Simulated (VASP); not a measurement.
Write the native input for VASP 6.6.1 that does the following.

| Item | Value |
| --- | --- |
| Task | single point |
| Functional | BLYP |
| Potentials or basis | VASP PAW PBE potentials, release 64 (Mn_pv) |
| Cutoff | 520 eV |
| k mesh | 25 × 25 × 25 |
| Occupations | fermi-dirac, width 0.1 eV |
| Spin | no spin polarisation |
| Dipole correction | no |
| Further INCAR settings | ALGO = Normal; EDIFF = 1e-06; NBANDS = 12 |

The structure of Mn lies in POSCAR:

```
Mn
1.0
    0.0000000000      1.7964878834      1.7964878834
    1.7964878834      0.0000000000      1.7964878834
    1.7964878834      1.7964878834      0.0000000000
Mn
1
Direct
    0.0000000000      0.0000000000      0.0000000000
```

This cell differs from its parent crystal: volume scaled by 1.04.

The input as run:

INCAR

```
PREC = Accurate
ENCUT = 520
EDIFF = 1E-6
ISMEAR = -1
SIGMA = 0.1
LREAL = F
LASPH = T
NELM = 60
ALGO = Normal
ISIF = 2
LWAVE = F
LCHARG = F
GGA = B5
ALDAX = 1.0
AGGAX = 1.0
AGGAC = 1.0
ALDAC = 0.0
NBANDS = 12
```

KPOINTS

```
regular mesh
0
Gamma
  25 25 25
```

Potentials or basis: VASP PAW PBE potentials, release 64 (Mn_pv).

Command:

```bash
$ cat potpaw_PBE.64/Mn_pv/POTCAR > POTCAR
$ mpirun -np 1 vasp_std > vasp.out
```

Results of the run:

```json
{
 "Pressure": "-8.8 GPa"
}
```

Caveat: the PAW data sets were made with another functional, which shifts forces and pressure a little; the run has no spin polarisation.

Wall time 46 s on 1 thread of AMD EPYC 7R13 Processor (Zen 3), with other jobs on the host, peak memory 0.14 GiB.
